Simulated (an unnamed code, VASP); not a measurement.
C in VASP and in the unnamed code

```
C
1.0
     1.24565    0.71917   10.25388
    -1.24565    0.71917   10.25388
     0.00000   -1.43835   10.25388
C
10
Direct
  0.02512 0.02512 0.02512
  0.97548 0.97548 0.97548
  0.10675 0.10675 0.10675
  0.88935 0.88935 0.88935
  0.15889 0.15889 0.15889
  0.84216 0.84216 0.84216
  0.37426 0.37426 0.37426
  0.62453 0.62453 0.62453
  0.42705 0.42705 0.42705
  0.57641 0.57641 0.57641
```

Change from the starting cell: mode 26 (1314.4 1/cm) frozen in, largest displacement -0.060 Å.

Alike in both runs: task single point; functional LDA; k mesh 12 × 12 × 12; occupations gaussian, width 0.05 eV; no spin polarisation.

|  | VASP | unnamed code |
| --- | --- | --- |
| version | VASP 6.6.1 | unnamed code |
| potentials or method | VASP PAW LDA potentials, release 64 (C) | scalar-relativistic, plane waves, PAW |
| plane-wave cutoff (eV) | 520 | 420 |
| valence electrons in the cell | 40 | 40 |

```tsv
	VASP	unnamed code	unnamed code less VASP
gap on the k mesh at the Fermi level (eV)	4.12	4.12	+0.005
least direct gap on the mesh (eV)	4.96	4.96	-0.005
pressure (GPa)	3.5	1.9	-1.60
traceless stress, the component that is largest in VASP (GPa)	1.45	1.47	+0.019
rms of the force components (eV/Å)	1.672	1.667	-0.0047
```

LDA's correlation is that of Perdew and Zunger in VASP and of Perdew and Wang (1992) in the unnamed code. Atom by atom the forces differ by 0.006 eV/Å (rms over components).

Time and hardware:

|  | VASP | unnamed code |
| --- | --- | --- |
| wall time | not given | 20 s |
| run on | 1 core | 2 threads |
| processor | Intel Xeon 6975P-C (Granite Rapids) | Intel Xeon at 2.5 GHz (Skylake/Cascade Lake) |
| launch command | `mpirun -np 1 vasp_std > vasp.out` | `dft run input.yaml --threads 2 --pin off --max-ram 5120MiB --backend cpu --events-out ev --progress --plain --runs-dir out` |

Each run was timed once on a shared host, so it is rough. A time includes anything else that the run computed. The unnamed code was a development build. These times show the scale of the cost.
